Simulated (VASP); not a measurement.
Runs of VASP 6.6.1 on Pd. The structure is that of space group Fd-3m (No. 227), or close to it. The cells are those of the table. This isn't the form of Pd at room conditions, which is fcc.

```tsv
cell	k mesh	cutoff (eV)	smearing	gap on the mesh (eV)	pressure (GPa)	moment (μB)
a = 4.055 Å, angles 60.0°, 2 atoms	11 × 11 × 11	520	fermi-dirac 0.05 eV	none	0.0	1.04
a = 4.000 Å, angles 60.0°, 2 atoms	11 × 11 × 11	520	fermi-dirac 0.05 eV	none	3.5	1.07
a = 3.886 Å, angles 60.0°, 2 atoms	11 × 11 × 11	520	fermi-dirac 0.05 eV	none	(b)	(a)
a = 4.055 Å, angles 60.0°, 2 atoms	10 × 10 × 10	520	fermi-dirac 0.05 eV	none	0.0	0.00
a = 4.055 Å, angles 60.0°, 2 atoms	5 × 5 × 5	550	fermi-dirac 0.1 eV	none	0.6	0.90
a = 3.944 Å, angles 60.0°, 2 atoms	11 × 11 × 11	520	fermi-dirac 0.05 eV	none	7.9	1.11
```

Alike in all rows: task single point; level r2SCAN; potentials or basis VASP PAW PBE potentials, release 64 (Pd); spin collinear.

Question: Fill in the values left out.

Answer: (a) 1.12; (b) 13.8.

Caveats: some runs use coarse meshes; the PAW data sets were made with another functional, which shifts forces and pressure a little; the cell stands under pressure (at least some runs).

A k mesh can miss the band edges, and the runs leave out spin-orbit coupling on Pd.

A gap of «none» marks levels without a gap at the run's occupations.

Run times: 6 timed runs behind this (r2SCAN single point; inputs of 2 atoms) took 89 s to 6.5 min of wall time each (median 6.3 min), on one MPI rank of Intel Xeon (Emerald Rapids) or virtual AMD Turin. Launch command: `mpirun -np 1 vasp_std > vasp.out`. The hosts were shared with other jobs.
